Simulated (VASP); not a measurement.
# CdTe (F-43m) in VASP: single point with HSE06

Aim: the single point of CdTe with HSE06.

Program: VASP 6.6.1. These are calculated values, not measurements. Logs are shortened: lines on timing, memory, paths and dates and some standing lists are left out, and cuts for length are marked.

## Step 1: The cell of the first run

It takes space group F-43m (No. 216, cubic). The conventional cell has a = 6.426 Å, b = 6.426 Å, c = 6.426 Å, α = 90.00°, β = 90.00°, γ = 90.00°. Within 3.7 Å of Cd (site symmetry -43m) lie 4 Te at 2.78 Å. Te (site symmetry -43m) has 4 Cd at 2.78 Å within 3.7 Å.

## Step 2: Single point, HSE06, non-collinear spin, zero start, spin-orbit coupling

File POSCAR:

```
CdTe
1.0
    0.0000000000      3.2128218933      3.2128218933
    3.2128218933      0.0000000000      3.2128218933
    3.2128218933      3.2128218933      0.0000000000
Cd Te
1 1
Direct
    0.0000000000      0.0000000000      0.0000000000
    0.2500000000      0.2500000000      0.2500000000
```

File INCAR.step1:

```
ALGO = Normal ; EDIFF = 1E-5
ENCUT = 400 ; GGA = PE
GGA_COMPAT = False ; ISIF = 2
ISMEAR = 0 ; LASPH = True
LCHARG = False ; LORBIT = 11
LORBMOM = True ; LREAL = False
LSORBIT = True ; LWAVE = True
MAGMOM = 0 0 0 0 0 0 ; NBANDS = 30
NELM = 200 ; PREC = Accurate
SIGMA = 0.01
```

File INCAR.step2:

```
ALGO = Normal ; EDIFF = 1E-6
ENCUT = 400 ; GGA = PE
GGA_COMPAT = False ; HFSCREEN = 0.2079
ISIF = 2 ; ISMEAR = 0
ISTART = 1 ; LASPH = True
LCHARG = False ; LHFCALC = True
LORBIT = 11 ; LORBMOM = True
LREAL = False ; LSORBIT = True
LWAVE = False ; MAGMOM = 0 0 0 0 0 0
NBANDS = 30 ; NELM = 200
PREC = Accurate ; PRECFOCK = Normal
SIGMA = 0.01
```

File KPOINTS:

```
k-points
0
Gamma
  4 4 4
```

Potentials or basis: VASP PAW PBE potentials, release 64 (Cd, Te).

Command:

```console
$ cat potpaw_PBE.64/Cd/POTCAR potpaw_PBE.64/Te/POTCAR > POTCAR
$ cp INCAR.step1 INCAR
$ mpirun -np 1 vasp_ncl > vasp.out
$ cp INCAR.step2 INCAR
$ mpirun -np 1 vasp_ncl > vasp.out
```

OUTCAR:

```text
EDIFF = 1E-6
   ENCUT = 400
   GGA = PE
   HFSCREEN = 0.2079
   ISIF = 2
   ISMEAR = 0
   ISTART = 1
   LASPH = True
   LHFCALC = True
   LORBIT = 11
   LREAL = False
   LSORBIT = True
   NELM = 200
   PREC = Accurate
   PRECFOCK = Normal

 ion  position               nearest neighbor table
   1  0.000  0.000  0.000-   2 2.78   2 2.78   2 2.78   2 2.78
   2  0.250  0.250  0.250-   1 2.78   1 2.78   1 2.78   1 2.78

  LATTYP: Found a face centered cubic cell.
 ALAT       =     6.4256437866

  Lattice vectors:

 A1 = (   0.0000000000,   3.2128218933,   3.2128218933)
 A2 = (   3.2128218933,   0.0000000000,   3.2128218933)
 A3 = (   3.2128218933,   3.2128218933,   0.0000000000)

Analysis of symmetry for initial positions (statically):
=====================================================================
 Subroutine PRICEL returns:
 Original cell was already a primitive cell.

 Routine SETGRP: Setting up the symmetry group for a
 face centered cubic supercell.

 Subroutine GETGRP returns: Found 24 space group operations
 (whereof 24 operations were pure point group operations)
 out of a pool of 48 trial point group operations.

The static configuration has the point symmetry T_d .

Analysis of symmetry for dynamics (positions and initial velocities):
=====================================================================
 Subroutine PRICEL returns:
 Original cell was already a primitive cell.

 Routine SETGRP: Setting up the symmetry group for a
 face centered cubic supercell.

 Subroutine GETGRP returns: Found 24 space group operations
 (whereof 24 operations were pure point group operations)
 out of a pool of 48 trial point group operations.

The dynamic configuration has the point symmetry T_d .

Analysis of structural, dynamic, and magnetic symmetry:
=====================================================================
 Subroutine PRICEL returns:
 Original cell was already a primitive cell.

 Routine SETGRP: Setting up the symmetry group for a
 face centered cubic supercell.

 Subroutine GETGRP returns: Found 24 space group operations
 (whereof 24 operations were pure point group operations)
 out of a pool of 48 trial point group operations.

The overall configuration has the point symmetry T_d .

 Subroutine INISYM returns: Found 24 space group operations
 (whereof 24 operations are pure point group operations),
[... 499 lines left out ...]
      0.00000      0.00000      0.00000        -0.000000      0.000000     -0.000000
      1.60641      1.60641      1.60641         0.000000     -0.000000      0.000000
 -----------------------------------------------------------------------------------
    total drift:                                0.000001      0.000001      0.000001

  FREE ENERGIE OF THE ION-ELECTRON SYSTEM (eV)
  ---------------------------------------------------
  free  energy   TOTEN  =        -6.0649570242 eV

  energy  without entropy=       -6.0649570242  energy(sigma->0) =       -6.06495702

 orbital moment (x)

 # of ion     p       d       tot
 ----------------------------------------
  1        -0.000   0.000   0.000
  2        -0.000   0.000  -0.000
 ----------------------------------------
           -0.000   0.000  -0.000

 orbital moment (y)

 # of ion     p       d       tot
 ----------------------------------------
  1        -0.000   0.000   0.000
  2        -0.000   0.000  -0.000
 ----------------------------------------
           -0.000   0.000  -0.000

 orbital moment (z)

 # of ion     p       d       tot
 ----------------------------------------
  1        -0.000   0.000   0.000
  2        -0.000   0.000  -0.000
 ----------------------------------------
           -0.000   0.000  -0.000

 Spin-Orbit-Coupling matrix elements

 Ion:    1  E_soc:     -0.0581408
 l=   1
     0.0000000    -0.0028713    -0.0028713
    -0.0028713     0.0000000    -0.0028713
    -0.0028713    -0.0028713     0.0000000
 l=   2
     0.0000000    -0.0013933     0.0000000    -0.0013933    -0.0054255
    -0.0013933     0.0000000    -0.0040691    -0.0013933    -0.0013564
     0.0000000    -0.0040691     0.0000000    -0.0040691     0.0000000
    -0.0013933    -0.0013933    -0.0040691     0.0000000    -0.0013564
    -0.0054255    -0.0013564     0.0000000    -0.0013564     0.0000000
 l=   3
     0.0000000     0.0000000     0.0000000     0.0000000     0.0000000     0.0000000     0.0000000
     0.0000000     0.0000000     0.0000000     0.0000000     0.0000000     0.0000000     0.0000000
     0.0000000     0.0000000     0.0000000     0.0000000     0.0000000     0.0000000     0.0000000
     0.0000000     0.0000000     0.0000000     0.0000000     0.0000000     0.0000000     0.0000000
     0.0000000     0.0000000     0.0000000     0.0000000     0.0000000     0.0000000     0.0000000
     0.0000000     0.0000000     0.0000000     0.0000000     0.0000000     0.0000000     0.0000000
     0.0000000     0.0000000     0.0000000     0.0000000     0.0000000     0.0000000     0.0000000

 Ion:    2  E_soc:     -0.1785465
 l=   1
     0.0000000    -0.0296866    -0.0296866
    -0.0296866     0.0000000    -0.0296866
    -0.0296866    -0.0296866     0.0000000
 l=   2
     0.0000000    -0.0000327     0.0000000    -0.0000327    -0.0000384
    -0.0000327     0.0000000    -0.0000288    -0.0000327    -0.0000096
     0.0000000    -0.0000288     0.0000000    -0.0000288     0.0000000
    -0.0000327    -0.0000327    -0.0000288     0.0000000    -0.0000096
    -0.0000384    -0.0000096     0.0000000    -0.0000096     0.0000000
 l=   3
     0.0000000     0.0000000     0.0000000     0.0000000     0.0000000     0.0000000     0.0000000
     0.0000000     0.0000000     0.0000000     0.0000000     0.0000000     0.0000000     0.0000000
     0.0000000     0.0000000     0.0000000     0.0000000     0.0000000     0.0000000     0.0000000
     0.0000000     0.0000000     0.0000000     0.0000000     0.0000000     0.0000000     0.0000000
     0.0000000     0.0000000     0.0000000     0.0000000     0.0000000     0.0000000     0.0000000
     0.0000000     0.0000000     0.0000000     0.0000000     0.0000000     0.0000000     0.0000000
     0.0000000     0.0000000     0.0000000     0.0000000     0.0000000     0.0000000     0.0000000

 total charge

# of ion       s       p       d       tot
------------------------------------------
    1        0.443   0.330   9.572  10.346
    2        1.304   2.257   0.021   3.582
--------------------------------------------------
tot          1.747   2.587   9.593  13.928

 magnetization (x)

# of ion       s       p       d       tot
------------------------------------------
    1       -0.000  -0.000  -0.000  -0.000
    2       -0.000  -0.000   0.000  -0.000
--------------------------------------------------
tot         -0.000  -0.000  -0.000  -0.000

 magnetization (y)

# of ion       s       p       d       tot
------------------------------------------
    1       -0.000   0.000   0.000  -0.000
    2        0.000  -0.000   0.000   0.000
--------------------------------------------------
tot         -0.000  -0.000   0.000  -0.000

 magnetization (z)

# of ion       s       p       d       tot
------------------------------------------
    1        0.000   0.000   0.000   0.000
    2        0.000  -0.000  -0.000   0.000
--------------------------------------------------
tot          0.000  -0.000   0.000   0.000
```

It took 2.1 h on 1 thread of Intel Xeon 8259CL, shared host; peak memory 0.38 GiB.

Results:

```yaml
Free_energy: -6.0650 eV
Pressure: 2.8 GPa
Net_moment: 0.00 μB per cell
Valence_electrons_inside_the_program's_atomic_spheres: Cd 10.35; Te 3.58
```

Moments on the atoms (μB; x, y, z):
```
Cd  0.00 0.00 0.00
Te  0.00 0.00 0.00
```

Caveat: the k points lie up to 0.42 Å⁻¹ apart; the PAW data sets were made with another functional, which shifts forces and pressure a little.
